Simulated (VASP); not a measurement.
# CoSi2 (Fm-3m) in VASP: vibrations by perturbation theory with PBE

Aim: the vibrations by perturbation theory of CoSi2 with PBE.

All numbers are computed with VASP 6.6.1; they aren't measurements. Logs are shortened: lines on timing, memory, paths and dates and some standing lists are left out, and cuts for length are marked.

## Step 1: The cell of the first run

Symmetry: Fm-3m, No. 225, cubic system. The conventional cell has a = 5.364 Å, b = 5.364 Å, c = 5.364 Å, α = 90.00°, β = 90.00°, γ = 90.00°. Within 3.1 Å of Co (site symmetry m-3m) lie 8 Si at 2.32 Å. Within 3.1 Å of Si (site symmetry -43m) lie 4 Co at 2.32 Å and 6 Si at 2.68 Å.

## Step 2: Vibrations by perturbation theory, PBE

Contents of INCAR:

```
SYSTEM = CoSi2
PREC     = Accurate       ! precision mode
ENCUT    = 520            ! plane-wave cutoff, eV
EDIFF    = 1E-8           ! SCF threshold, eV
ISMEAR   = 1              ! smearing method
SIGMA    = 0.2            ! smearing width, eV
LREAL    = .False.        ! projectors in reciprocal space
LASPH    = .True.         ! aspherical terms in the spheres
NELM     = 60             ! most SCF steps
ALGO     = Normal         ! electronic algorithm
ISIF     = 2              ! what is computed and relaxed
LWAVE    = .False.        ! write WAVECAR
LCHARG   = .False.        ! write CHGCAR
GGA      = PE             ! functional
NBANDS   = 16             ! bands
IBRION   = 8              ! ionic algorithm
NSW      = 1              ! ionic steps
```

Contents of KPOINTS:

```
regular mesh
0
Gamma
  12 12 12
  0 0 0
```

Contents of POSCAR:

```
CoSi2
1.0
    0.0000000000      2.6820000000      2.6820000000
    2.6820000000      0.0000000000      2.6820000000
    2.6820000000      2.6820000000      0.0000000000
Co Si
1 2
Direct
    0.0000000000      0.0000000000      0.0000000000
    0.7500000000      0.7500000000      0.7500000000
    0.2500000000      0.2500000000      0.2500000000
```

Potentials or basis: VASP PAW PBE potentials, release 64 (Co, Si).

Run with:

```console
cat potpaw_PBE.64/Co/POTCAR potpaw_PBE.64/Si/POTCAR > POTCAR
mpirun -np 1 vasp_std > vasp.out
```

OUTCAR:

```text
SYSTEM = CoSi2
   PREC = Accurate
   ENCUT = 520
   EDIFF = 1E-8
   ISMEAR = 1
   LREAL = .False.
   LASPH = .True.
   NELM = 60
   ISIF = 2
   GGA = PE
   IBRION = 8
   NSW = 1

 ion  position               nearest neighbor table
   1  0.000  0.000  0.000-   2 2.32   2 2.32   2 2.32   3 2.32   3 2.32   3 2.32   3 2.32   2 2.32

   2  0.750  0.750  0.750-   1 2.32   1 2.32   1 2.32   1 2.32   3 2.68   3 2.68   3 2.68   3 2.68
                             3 2.68   3 2.68
   3  0.250  0.250  0.250-   1 2.32   1 2.32   1 2.32   1 2.32   2 2.68   2 2.68   2 2.68   2 2.68
                             2 2.68   2 2.68

  LATTYP: Found a face centered cubic cell.
 ALAT       =     5.3640000000

  Lattice vectors:

 A1 = (   0.0000000000,   2.6820000000,   2.6820000000)
 A2 = (   2.6820000000,   0.0000000000,   2.6820000000)
 A3 = (   2.6820000000,   2.6820000000,   0.0000000000)

Analysis of symmetry for initial positions (statically):
=====================================================================
 Subroutine PRICEL returns:
 Original cell was already a primitive cell.

 Routine SETGRP: Setting up the symmetry group for a
 face centered cubic supercell.

 Subroutine GETGRP returns: Found 48 space group operations
 (whereof 48 operations were pure point group operations)
 out of a pool of 48 trial point group operations.

The static configuration has the point symmetry O_h .

Analysis of symmetry for dynamics (positions and initial velocities):
=====================================================================
 Subroutine PRICEL returns:
 Original cell was already a primitive cell.

 Routine SETGRP: Setting up the symmetry group for a
 face centered cubic supercell.

 Subroutine GETGRP returns: Found 48 space group operations
 (whereof 48 operations were pure point group operations)
 out of a pool of 48 trial point group operations.

The dynamic configuration has the point symmetry O_h .

 Subroutine INISYM returns: Found 48 space group operations
 (whereof 48 operations are pure point group operations),
 and found     1 'primitive' translations

----------------------------------------------------------------------------------------

                                     Primitive cell

  volume of cell :      38.5839

  direct lattice vectors                    reciprocal lattice vectors
     0.000000000  2.682000000  2.682000000    -0.186428039  0.186428039  0.186428039
     2.682000000  0.000000000  2.682000000     0.186428039 -0.186428039  0.186428039
     2.682000000  2.682000000  0.000000000     0.186428039  0.186428039 -0.186428039

  length of vectors
     3.792920774  3.792920774  3.792920774     0.322902835  0.322902835  0.322902835

  position of ions in fractional coordinates (direct lattice)
     0.000000000  0.000000000  0.000000000
     0.750000000  0.750000000  0.750000000
     0.250000000  0.250000000  0.250000000

  ion indices of the primitive-cell ions
   primitive index   ion index
                 1           1
                 2           2
                 3           3

----------------------------------------------------------------------------------------

 KPOINTS: regular mesh

Automatic generation of k-mesh.
 Grid dimensions read from file:
 generate k-points for:   12   12   12

 Generating k-lattice:

  Cartesian coordinates                     Fractional coordinates (reciprocal lattice)
[... 90 lines left out ...]
   LRPA    =     F    only Hartree local field effects (RPA)
 non-spin polarized calculation
 Methfessel and Paxton  Order N= 1 SIGMA  =   0.20
  energy-cutoff  :      520.00
  volume of cell :       38.58
 maximum number of plane-waves:      1056
   NGX = 15   NGY = 15   NGZ = 15

--------------------------------------- Ionic step        1  -------------------------------------------

 number of electron      16.9999994 magnetization

 Free energy of the ion-electron system (eV)
  ---------------------------------------------------
  ext. energy  EPLUGINS =         0.00000000
  ---------------------------------------------------
  free energy    TOTEN  =       -19.29477633 eV

  energy without entropy =      -19.29706945  energy(sigma->0) =      -19.29554070

 E-fermi :  10.0016     XC(G=0): -11.7258

 val. band max:        9.9967744632   @ k =   0.4167   0.2500   0.0833
 cond. band min:      10.0352927781   @ k =   0.4167   0.0833   0.0000
 fundamental gap:      0.0385183149
 Fermi energy:        10.0016344854

 k-point     1 :       0.0000    0.0000    0.0000
  band No.  band energies     occupation
      1      -3.0574      2.00000
      2       5.9749      2.00000
      3       5.9749      2.00000
      4       5.9749      2.00000
      5       8.1393      2.00000
      6       8.1393      2.00000
[... 433 lines left out ...]
      3       5.6001      2.00000
      4       6.6202      2.00000
      5       7.1398      2.00000
      6       7.9692      2.00000
[... 8 lines left out ...]
     15      19.2740      0.00000
     16      19.6670      0.00000

 [... further k-points ...]
[... 5 lines left out ...]
  --------------------------------------------------------------------------------------
  -------------------------------------------------------------------------------------
  Total       -0.1426273     -0.1426273     -0.1426273      0.0000000      0.0000000      0.0000000
  in kB       -5.9225256     -5.9225256     -5.9225256      0.0000000      0.0000000      0.0000000
  external PRESSURE =      -5.9225256 kB  Pullay stress =       0.0000000 kB

 VOLUME and BASIS-vectors are now :
 -----------------------------------------------------------------------------
  energy-cutoff  :      520.00
  volume of cell :       38.58
      direct lattice vectors                 reciprocal lattice vectors
     0.000000000  2.682000000  2.682000000    -0.186428039  0.186428039  0.186428039
     2.682000000  0.000000000  2.682000000     0.186428039 -0.186428039  0.186428039
     2.682000000  2.682000000  0.000000000     0.186428039  0.186428039 -0.186428039

 POSITION                                       TOTAL-FORCE (eV/Angst)
 -----------------------------------------------------------------------------------
      0.00000      0.00000      0.00000         0.000000     -0.000000      0.000000
      4.02300      4.02300      4.02300         0.000000      0.000000      0.000000
      1.34100      1.34100      1.34100        -0.000000     -0.000000     -0.000000
 -----------------------------------------------------------------------------------
    total drift:                               -0.000000     -0.000000      0.000000

  FREE ENERGIE OF THE ION-ELECTRON SYSTEM (eV)
  ---------------------------------------------------
  free  energy   TOTEN  =       -19.2947763274 eV

  energy  without entropy=      -19.2970694514  energy(sigma->0) =      -19.29554070

[... ionic steps 2 to 3 ...]

--------------------------------------- Ionic step        4  -------------------------------------------

------------------------ aborting loop because EDIFF is reached ----------------------------------------

[... ionic steps 5 to 6 ...]

--------------------------------------- Ionic step        7  -------------------------------------------

 Free energy of the ion-electron system (eV)
  ---------------------------------------------------
  ---------------------------------------------------
  free energy    TOTEN  =        -0.01829197 eV

  energy without entropy =       -0.01829197

------------------------ aborting loop because EDIFF is reached ----------------------------------------

 INTERNAL STRAIN TENSOR  FOR ION    2  DIRECTION 1   (eV/Angst):
 -----------------------------------------------------------------------------
    -0.00080  0.00000  0.00000
    -0.00000  0.00161  8.60159
     0.00000  8.60159  0.00161

 INTERNAL STRAIN TENSOR FOR ION    3 for displacements in x,y,z  (eV/Angst):
          X           Y           Z          XY          YZ          ZX
  --------------------------------------------------------------------------------
  x     0.00000     0.00000     0.00000     0.00000    -8.60159     0.00000
  y     0.00000     0.00000     0.00000    -0.00000     0.00000    -8.60159
  z     0.00000     0.00000     0.00000    -8.60159     0.00000     0.00000

 SECOND DERIVATIVES (NOT SYMMETRIZED)
 ------------------------------------
               1X          1Y          1Z          2X          2Y          2Z          3X          3Y          3Z
  1X   -11.509439    0.000000    0.000000    5.754719    0.000000    0.000000    5.754719    0.000000    0.000000
  1Y     0.000000  -11.509439    0.000000    0.000000    5.754719    0.000000    0.000000    5.754719    0.000000
  1Z     0.000000    0.000000  -11.509439    0.000000    0.000000    5.754719    0.000000    0.000000    5.754719
  2X     5.767205    0.000000    0.000000   -8.353419    0.000000    0.000000    2.586213    0.000000    0.000000
  2Y     0.000000    5.767205    0.000000    0.000000   -8.353419    0.000000    0.000000    2.586213    0.000000
  2Z     0.000000    0.000000    5.767205    0.000000    0.000000   -8.353419    0.000000    0.000000    2.586213
  3X     5.767205    0.000000    0.000000    2.586213    0.000000    0.000000   -8.353419    0.000000    0.000000
  3Y     0.000000    5.767205    0.000000    0.000000    2.586213    0.000000    0.000000   -8.353419    0.000000
  3Z     0.000000    0.000000    5.767205    0.000000    0.000000    2.586213    0.000000    0.000000   -8.353419

 Eigenvectors and eigenvalues of the dynamical matrix
 ----------------------------------------------------

   1 f  =    9.895342 THz    62.174265 2PiTHz  330.073065 cm-1    40.923826 meV
             X         Y         Z           dx          dy          dz
      0.000000  0.000000  0.000000     0.494544   -0.492776    0.007379
      4.023000  4.023000  4.023000    -0.358581    0.357299   -0.005351
      1.341000  1.341000  1.341000    -0.358581    0.357299   -0.005351
[... 43 lines left out ...]
   9 f/i=    0.005360 THz     0.033678 2PiTHz    0.178790 cm-1     0.022167 meV
             X         Y         Z           dx          dy          dz
      0.000000  0.000000  0.000000     0.004368   -0.711745   -0.077093
      4.023000  4.023000  4.023000     0.003012   -0.490808   -0.053162
      1.341000  1.341000  1.341000     0.003012   -0.490808   -0.053162

--------------------------------------------------------------------------------------------------------

 ELASTIC MODULI CONTR FROM IONIC RELAXATION (kBar)
 Direction    XX          YY          ZZ          XY          YZ          ZX
 --------------------------------------------------------------------------------
 XX          -0.0000     -0.0000     -0.0000      0.0000      0.0000      0.0000
 YY          -0.0000     -0.0000      0.0000     -0.0000      0.0000      0.0000
 ZZ           0.0000      0.0000     -0.0000      0.0000     -0.0000     -0.0000
 XY          -0.0000     -0.0000      0.0000   -561.6801      0.0000      0.0000
 YZ           0.0000      0.0000      0.0000     -0.0000   -561.6801     -0.0000
 ZX           0.0000      0.0000     -0.0000      0.0000     -0.0000   -561.6801
 --------------------------------------------------------------------------------
```

Wall time 3.6 min (1 thread of Intel Xeon Platinum 8488C (Sapphire Rapids), shared host); peak memory 0.46 GiB.

Results:

```yaml
Highest_phonon_frequency_at_Γ: 330 cm⁻¹
```

Phonon frequencies in cm⁻¹ (negative: imaginary):
| q point | frequencies |
| --- | --- |
| (0.000, 0.000, 0.000) | 0 0 0 325 325 325 330 330 330 |

Spin polarisation is off, so any magnetic state and its effect on volume and gap are missing.
